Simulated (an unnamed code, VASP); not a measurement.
Given: the input of a run of the unnamed code on NbAs.

File input.yaml:

```yaml
crystal:
  lattice:
    - [-1.72585, 1.72585, 5.84]
    - [1.72585, -1.72585, 5.84]
    - [1.72585, 1.72585, -5.84]
  atoms:
    - { symbol: Nb, position: [0.5, 0.0, 0.5] }
    - { symbol: Nb, position: [0.75, 0.75, 0.0] }
    - { symbol: As, position: [0.916, 0.416, 0.5] }
    - { symbol: As, position: [0.166, 0.166, 0.0] }
hamiltonian:
  xc: pbe
  pseudopotentials: { kind: paw }
  dispersion: d4
kpoints:
  mp_grid: { grid: [11, 11, 11] }
scf:
  occupations: { method: fermi_dirac, width: 0.05 }
output:
  forces: true
  stress: true
relax:
  f_tol: 0.01
  max_steps: 40
  cell: { stress_tol: 0.05 }
```

Potentials or basis: unnamed-code PAW.

Run with:

```console
$ dft run input.yaml --threads 2 --pin off --max-ram 5632MiB --backend cpu --events-out ev --progress --plain --runs-dir out
```

Q: Set up the same calculation for VASP 6.6.1. Potentials there: VASP PAW PBE potentials, release 64 (Nb_sv, As).

A: As run (the cutoff follows the program's own potentials):

Contents of INCAR:

```
SYSTEM = NbAs
ALGO = Normal
EDIFF = 1E-6
EDIFFG = -0.01
ENCUT = 600
GGA = PE
IBRION = 2
ISIF = 3
ISMEAR = -1
IVDW = 13
LASPH = .TRUE.
LCHARG = .FALSE.
LREAL = .FALSE.
LWAVE = .FALSE.
NELM = 60
NSW = 60
PREC = Accurate
SIGMA = 0.05
```

File KPOINTS:

```
k-points
0
G
  11 11 11
  0 0 0
```

POSCAR

```
NbAs
1.0
   -1.7258500000      1.7258500000      5.8400000000
    1.7258500000     -1.7258500000      5.8400000000
    1.7258500000      1.7258500000     -5.8400000000
Nb As
2 2
Direct
    0.5000000000      0.0000000000      0.5000000000
    0.7500000000      0.7500000000      0.0000000000
    0.9160000000      0.4160000000      0.5000000000
    0.1660000000      0.1660000000      0.0000000000
```

Potentials or basis: VASP PAW PBE potentials, release 64 (Nb_sv, As).

Run with:

```console
$ cat potpaw_PBE.64/Nb_sv/POTCAR potpaw_PBE.64/As/POTCAR > POTCAR
$ mpirun -np 1 vasp_std > vasp.out
```

Both were run:

|  | VASP | unnamed code | unnamed code less VASP |
| --- | --- | --- | --- |
| relaxed volume (Å³/atom) | 17.32 | 17.32 | -0.005 |
| relaxed length of the cell vector where the two differ most in proportion (Å) | 6.306 | 6.307 | +0.0011 |

VASP's potentials hold 36 valence electrons a cell and the unnamed code's 56, so a difference there can come from the potentials and not from the codes.

Noted on the unnamed code's run: the plane-wave basis is chosen anew once the cell has moved, so the energies of steps on either side of that aren't comparable.

Time and hardware:

- unnamed code: 34 s of wall time on 2 threads of an Intel Xeon Platinum 8488C (Sapphire Rapids), started by `dft run input.yaml --threads 2 --pin off --max-ram 5632MiB --backend cpu --events-out ev --progress --plain --runs-dir out`.

Each run was timed once on a host shared with other jobs, which can slow it. The unnamed code's time covers its whole relaxation, of 5 steps. The unnamed code was a development build.
